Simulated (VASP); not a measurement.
## Li: relaxation of cell and atoms with PBE

Crystal: Li.

```
CELL_PARAMETERS angstrom
-1.71626 1.71626 1.71626
1.71626 -1.71626 1.71626
1.71626 1.71626 -1.71626
ATOMIC_POSITIONS crystal
Li 0.00000 0.00000 0.00000
```

| Quantity | Value |
| --- | --- |
| Program | VASP 6.6.1 |
| Task | relaxation of cell and atoms |
| Functional | PBE |
| Potentials or basis | VASP PAW PBE potentials, release 64 (Li_sv) |
| Cutoff | 750 eV |
| k mesh | 7 × 7 × 7 |
| Occupations | fermi-dirac, width 0.05 eV |
| Spin | no spin polarisation |
| Dipole correction | no |
| Further INCAR settings | ALGO = Normal; EDIFF = 1e-07; IBRION = 2; EDIFFG = -0.02; NSW = 80; ISIF = 3 |

```json
{
 "Pressure after relaxing": "-0.1 GPa",
 "Band gap on the k mesh": "zero (an odd number of electrons rules out a gap without spin polarisation)"
}
```

Final structure:
```
Li
1.0
    -1.71626    1.71626    1.71626
     1.71626   -1.71626    1.71626
     1.71626    1.71626   -1.71626
Li
1
Cartesian
  0.0000 0.0000 0.0000
```

Levels at points of the mesh, in eV from the Fermi level:
| k point | band 1 | band 2 | band 3 | band 4 | band 5 |
| --- | --- | --- | --- | --- | --- |
| (0.00, 0.00, 0.00) | -46.52 | -3.58 | 14.63 | 14.63 | 14.63 |

Wall time 4.2 s on 1 thread of Intel Xeon 8481C, on a shared host, peak memory 0.14 GiB.

Caveat: the k points lie up to 0.37 Å⁻¹ apart in the final cell, too coarse for converged energies and pressures of a metal.
